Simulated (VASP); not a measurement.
Here is a VASP 6.6.1 calculation.

Contents of INCAR:

```
ALGO = Normal
EDIFF = 1E-6
ENCUT = 600
GGA = PS
GGA_COMPAT = F
ISIF = 2
ISMEAR = -1
LASPH = T
LCHARG = F
LREAL = F
LWAVE = F
NBANDS = 32
NELM = 120
PREC = Accurate
SIGMA = 0.1
```

Contents of KPOINTS:

```
k-points
0
Gamma
  6 6 6
```

Contents of POSCAR:

```
Cu3W
1.0
    3.7018161464      0.0000000000      0.0000000000
    0.0000000000      3.7018161464      0.0000000000
    0.0000000000      0.0000000000      3.7018161464
W Cu
1 3
Direct
    0.0000000000      0.0000000000      0.0000000000
    0.0000000000      0.5000000000      0.5000000000
    0.5000000000      0.0000000000      0.5000000000
    0.5000000000      0.5000000000      0.0000000000
```

Potentials or basis: VASP PAW PBE potentials, release 64 (W_sv, Cu).

Run with:

```bash
$ cat potpaw_PBE.64/W_sv/POTCAR potpaw_PBE.64/Cu/POTCAR > POTCAR
$ mpirun -np 1 vasp_std > vasp.out
```

Problem. What does it give for the band gap on the k mesh?

Solution. Zero (an odd number of electrons rules out a gap without spin polarisation).

Problem. Predict the pressure.

Solution. 0.8 GPa.

Caveat: the PAW data sets were made with another functional, which shifts forces and pressure a little; spin-orbit coupling is left out, which moves the levels of the heavy elements.

Timing: the PBEsol single point behind this (4 atoms in its input) needed 99 s of wall time on one MPI rank of Intel Xeon 8481C. The host was shared with other jobs, which can slow a run.
